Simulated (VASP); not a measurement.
A run of VASP 6.6.1:

File INCAR:

```
SYSTEM = Si2Ge
ALGO = Fast ; EDIFF = 1E-6
ENCUT = 520 ; GGA = PS
ISIF = 2 ; ISMEAR = 0
LASPH = .TRUE. ; LCHARG = .FALSE.
LREAL = .FALSE. ; LWAVE = .FALSE.
NBANDS = 56 ; NELM = 60
PREC = Accurate ; SIGMA = 0.1
```

The input KPOINTS:

```
k-points
0
G
  8 8 6
  0 0 0
```

POSCAR

```
Si2Ge
1.0
    3.4305473556     -0.0007696263     -3.4448289266
    3.4305473556     -0.0007696263      3.4448289266
   -1.7133915346     -8.5545356441      0.0000000000
Ge Si
4 8
Direct
    0.0689953782      0.8189953782      0.7751627784
    0.5689953782      0.3189953782      0.7751627784
    0.9310046218      0.1810046218      0.2248372216
    0.4310046218      0.6810046218      0.2248372216
    0.9000036765      0.6500036765      0.1012676855
    0.4000036765      0.1500036765      0.1012676855
    0.0999963235      0.3499963235      0.8987323145
    0.5999963235      0.8499963235      0.8987323145
    0.7576483696      0.5076483696      0.5308576528
    0.2576483696      1.0076483696      0.5308576528
    0.2423516304      0.4923516304      0.4691423472
    0.7423516304     -0.0076483696      0.4691423472
```

Potentials or basis: VASP PAW PBE potentials, release 64 (Ge_d, Si).

Run with:

```bash
$ cat potpaw_PBE.64/Ge_d/POTCAR potpaw_PBE.64/Si/POTCAR > POTCAR
$ mpirun -np 1 vasp_std > vasp.out
```

Hardware: 1 thread of Oxide Virtual Turin-like Processor (shared host).

Problem. Estimate the wall time of this run.

Solution. Wall time 20 min on 1 thread of Oxide Virtual Turin-like Processor, with other jobs on the host, peak memory 0.9 GiB. Counts: scf iterations 14, k points 114.
